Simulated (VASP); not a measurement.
The system is Ba2YGeO6.

```
O Ba Y Ge
1.0
     0.00000    4.24078    4.24078
     4.24078    0.00000    4.24078
     4.24078    4.24078    0.00000
O Ba Y Ge
6 2 1 1
Direct
  0.73430 0.26570 0.26570
  0.26570 0.73430 0.26570
  0.26570 0.73430 0.73430
  0.73430 0.26570 0.73430
  0.26570 0.26570 0.73430
  0.73430 0.73430 0.26570
  0.25000 0.25000 0.25000
  0.75000 0.75000 0.75000
  0.00000 0.00000 0.00000
  0.50000 0.50000 0.50000
```

Base run:

| Item | Value |
| --- | --- |
| Program | VASP 6.6.1 |
| Functional | PBE |
| Dispersion | D4 |
| Potentials or basis | VASP PAW PBE potentials, release 64 (O, Ba_sv, Y_sv, Ge_d) |
| Cutoff | 600 eV |
| k mesh | 4 × 4 × 4 |
| Occupations | gaussian, width 0.05 eV |
| Spin | no spin polarisation |

Its results: band gap on the k mesh zero (an odd number of electrons rules out a gap without spin polarisation); pressure -7.0 GPa; largest force 0.560 eV/Å.

**Question.** The run is repeated on the same cell with these changes: dispersion from D4 to none; occupations from gaussian, width 0.05 eV to fermi-dirac, width 0.1 eV. What comes out?

**Answer.** Band gap on the k mesh zero (an odd number of electrons rules out a gap without spin polarisation); pressure -4.9 GPa; largest force 0.572 eV/Å.

Caveats: the cell stands under tension; spin-orbit coupling is left out, which moves the levels of the heavy elements; an odd number of electrons without spin polarisation forces a metal; a magnetic or distorted state may lie lower.

Wall-clock times with 10 atoms in the input: PBE+D4 single point, 2.1 min; PBE single point, 2.1 min. They ran on one MPI rank of Intel Xeon 8481C. Launch command: `mpirun -np 1 vasp_std > vasp.out`. This isn't a like-for-like benchmark. The hosts were shared with other jobs, which can slow a run.
